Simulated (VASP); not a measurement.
A run of VASP 6.6.1 is set up as follows.

Contents of INCAR:

```
SYSTEM = AlN
PREC = Accurate ; ENCUT = 520
EDIFF = 1E-6 ; ISMEAR = -1
SIGMA = 0.01 ; LREAL = Auto
LASPH = .True. ; NELM = 60
ALGO = Normal ; ISIF = 2
LWAVE = .False. ; LCHARG = .False.
GGA = PE ; NBANDS = 186
```

The input KPOINTS:

```
Automatic mesh
0
Gamma
  1 1 1
  0.25 0.25 0.25
```

The input POSCAR:

```
AlN
1.0
    9.3892708692      0.0000000866      0.0000000000
   -4.6946355096      8.1313470524      0.0000000000
    0.0000000000      0.0000000000     10.0348065929
Al N
36 36
Direct
    0.2222222222      0.1111111111      0.2496176869
    0.1111111111      0.2222222222      0.4996176869
    0.2222222222      0.1111111111      0.7496176869
    0.1111111111      0.2222222222      0.9996176869
    0.2222222222      0.4444444444      0.2496176869
    0.1111111111      0.5555555556      0.4996176869
    0.2222222222      0.4444444444      0.7496176869
    0.1111111111      0.5555555556      0.9996176869
    0.2222222222      0.7777777778      0.2496176869
    0.1111111111      0.8888888889      0.4996176869
    0.2222222222      0.7777777778      0.7496176869
    0.1111111111      0.8888888889      0.9996176869
    0.5555555556      0.1111111111      0.2496176869
    0.4444444444      0.2222222222      0.4996176869
    0.5555555556      0.1111111111      0.7496176869
    0.4444444444      0.2222222222      0.9996176869
    0.5555555556      0.4444444444      0.2496176869
    0.4444444444      0.5555555556      0.4996176869
    0.5555555556      0.4444444444      0.7496176869
    0.4444444444      0.5555555556      0.9996176869
    0.5555555556      0.7777777778      0.2496176869
    0.4444444444      0.8888888889      0.4996176869
    0.5555555556      0.7777777778      0.7496176869
    0.4444444444      0.8888888889      0.9996176869
    0.8888888889      0.1111111111      0.2496176869
    0.7777777778      0.2222222222      0.4996176869
    0.8888888889      0.1111111111      0.7496176869
    0.7777777778      0.2222222222      0.9996176869
    0.8888888889      0.4444444444      0.2496176869
    0.7777777778      0.5555555556      0.4996176869
    0.8888888889      0.4444444444      0.7496176869
    0.7777777778      0.5555555556      0.9996176869
    0.8888888889      0.7777777778      0.2496176869
    0.7777777778      0.8888888889      0.4996176869
    0.8888888889      0.7777777778      0.7496176869
    0.7777777778      0.8888888889      0.9996176869
    0.2222222222      0.1111111111      0.4403823131
    0.1111111111      0.2222222222      0.1903823131
    0.2222222222      0.1111111111      0.9403823131
    0.1111111111      0.2222222222      0.6903823131
    0.2222222222      0.4444444444      0.4403823131
    0.1111111111      0.5555555556      0.1903823131
    0.2222222222      0.4444444444      0.9403823131
    0.1111111111      0.5555555556      0.6903823131
    0.2222222222      0.7777777778      0.4403823131
    0.1111111111      0.8888888889      0.1903823131
    0.2222222222      0.7777777778      0.9403823131
    0.1111111111      0.8888888889      0.6903823131
    0.5555555556      0.1111111111      0.4403823131
    0.4444444444      0.2222222222      0.1903823131
    0.5555555556      0.1111111111      0.9403823131
    0.4444444444      0.2222222222      0.6903823131
    0.5555555556      0.4444444444      0.4403823131
    0.4444444444      0.5555555556      0.1903823131
    0.5555555556      0.4444444444      0.9403823131
    0.4444444444      0.5555555556      0.6903823131
    0.5555555556      0.7777777778      0.4403823131
    0.4444444444      0.8888888889      0.1903823131
    0.5555555556      0.7777777778      0.9403823131
    0.4444444444      0.8888888889      0.6903823131
    0.8888888889      0.1111111111      0.4403823131
    0.7777777778      0.2222222222      0.1903823131
    0.8888888889      0.1111111111      0.9403823131
    0.7777777778      0.2222222222      0.6903823131
    0.8888888889      0.4444444444      0.4403823131
    0.7777777778      0.5555555556      0.1903823131
    0.8888888889      0.4444444444      0.9403823131
    0.7777777778      0.5555555556      0.6903823131
    0.8888888889      0.7777777778      0.4403823131
    0.7777777778      0.8888888889      0.1903823131
    0.8888888889      0.7777777778      0.9403823131
    0.7777777778      0.8888888889      0.6903823131
```

Potentials or basis: VASP PAW PBE potentials, release 64 (Al, N).

Launch:

```bash
$ cat potpaw_PBE.64/Al/POTCAR potpaw_PBE.64/N/POTCAR > POTCAR
$ mpirun -np 1 vasp_std > vasp.out
```

Estimate the band gap on the k mesh.

5.43 eV.

Predict the pressure.

-0.2 GPa.

Predict the largest force.

0.022 eV/Å.

Stress tensor (GPa, compression positive):
```
-0.46  0.00  0.00
 0.00 -0.46  0.00
 0.00  0.00  0.22
```

Caveat: the k points lie up to 0.77 Å⁻¹ apart; a shifted mesh leaves out Γ, where band edges can lie. A k mesh can miss the band edges.

Run time: the PBE single point behind this (72 atoms in its input) needed 10 min of wall time on one MPI rank of Intel Xeon Platinum 8259CL (Skylake/Cascade Lake). The host was shared, so the time is rough.
